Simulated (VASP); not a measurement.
Here is a VASP 6.6.1 calculation.

The input INCAR:

```
  PREC = Accurate
  ENCUT = 600
  EDIFF = 1E-6
  ISMEAR = 0
  SIGMA = 0.2
  LREAL = F
  LASPH = T
  NELM = 120
  ALGO = Normal
  ISIF = 2
  LWAVE = F
  LCHARG = F
  GGA = PE
  NBANDS = 40
  GGA_COMPAT = F
```

The input KPOINTS:

```
Automatic mesh
0
Gamma
  4 4 4
```

File POSCAR:

```
HfBiO6
1.0
    0.0000000000      4.1447358434      4.1447358434
    4.1447358434      0.0000000000      4.1447358434
    4.1447358434      4.1447358434      0.0000000000
Hf Bi O
1 1 6
Direct
    0.2500000000      0.2500000000      0.2500000000
    0.5000000000      0.5000000000      0.5000000000
    0.0000000000      0.0000000000      0.0000000000
    0.1170480496      0.1170480496      0.1170480496
    0.1170480496      0.1170480496      0.6488558512
    0.1170480496      0.6488558512      0.1170480496
    0.6488558512      0.1170480496      0.1170480496
    0.7500000000      0.7500000000      0.7500000000
```

Potentials or basis: VASP PAW PBE potentials, release 64 (Hf_pv, Bi_d, O).

The run is started by

```bash
$ cat potpaw_PBE.64/Hf_pv/POTCAR potpaw_PBE.64/Bi_d/POTCAR potpaw_PBE.64/O/POTCAR > POTCAR
$ mpirun -np 1 vasp_std > vasp.out
```

Predict the largest force.

0.061 eV/Å.

What does it give for the band gap on the k mesh?

Zero (an odd number of electrons rules out a gap without spin polarisation).

Predict the pressure.

-0.3 GPa.

Forces on the atoms (eV/Å):
```
Hf   0.000  0.000  0.000
Bi   0.000  0.000  0.000
O    0.000  0.000  0.000
O    0.035  0.035  0.035
O   -0.035 -0.035  0.035
O   -0.035  0.035 -0.035
O    0.035 -0.035 -0.035
O    0.000  0.000  0.000
```

Caveat: spin-orbit coupling is left out, which moves the levels of the heavy elements; an odd number of electrons without spin polarisation forces a metal; a magnetic or distorted state may lie lower.

Timing: the PBE single point behind this (8 atoms in its input) needed 1.9 min (wall time) on one MPI rank of Intel Xeon (Emerald Rapids). The host was shared with other jobs.
